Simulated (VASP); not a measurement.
Here is a VASP 6.6.1 calculation.

File POSCAR:

```
Si
1.0
    5.4680853894      0.0000000000      0.0000000000
    0.0000000000      5.4680853894      0.0000000000
    0.0000000000      0.0000000000      5.4680853894
Si
8
Direct
    0.5000000000      0.5000000000      0.5000000000
    0.0000000000      0.0000000000      0.0000000000
    0.2500000000      0.0000000000      0.5000000000
    0.5000000000      0.2500000000      0.0000000000
    0.5000000000      0.7500000000      0.0000000000
    0.7500000000      0.0000000000      0.5000000000
    0.0000000000      0.5000000000      0.7500000000
    0.0000000000      0.5000000000      0.2500000000
```

The input INCAR.step1:

```
SYSTEM = Si
PREC = Accurate
ENCUT = 520
ISMEAR = 0
SIGMA = 0.1
LREAL = .FALSE.
LASPH = .TRUE.
NELM = 60
NBANDS = 26
GGA = PE
ALGO = Normal
EDIFF = 1E-4
LWAVE = .TRUE.
LCHARG = .FALSE.
```

The input INCAR.step2:

```
SYSTEM = Si
PREC = Accurate
ENCUT = 520
EDIFF = 1E-7
ISMEAR = 0
SIGMA = 0.1
LREAL = .FALSE.
LASPH = .TRUE.
NELM = 60
ALGO = Normal
ISIF = 2
LWAVE = .FALSE.
LCHARG = .FALSE.
METAGGA = R2SCAN
LMIXTAU = .TRUE.
NBANDS = 26
ISTART = 1
```

File KPOINTS:

```
regular mesh
0
G
  4 4 4
  0 0 0
```

Potentials or basis: VASP PAW PBE potentials, release 64 (Si).

Run with:

```bash
$ cat potpaw_PBE.64/Si/POTCAR > POTCAR
$ cp INCAR.step1 INCAR
$ mpirun -np 1 vasp_std > vasp.out
$ cp INCAR.step2 INCAR
$ mpirun -np 1 vasp_std > vasp.out
```

Task: Estimate the band gap on the k mesh.

Result: Zero (bands 16 and 17 overlap by 2.18 eV).

Task: Estimate the pressure.

Result: -14.5 GPa.

Caveat: the cell stands under tension; the PAW data sets were made with another functional, which shifts forces and pressure a little.

Cost: the r2SCAN single point behind this (8 atoms in its input) took 4.4 min of wall time on one MPI rank of AMD EPYC 7R13. The host was shared with other jobs, which can slow a run.
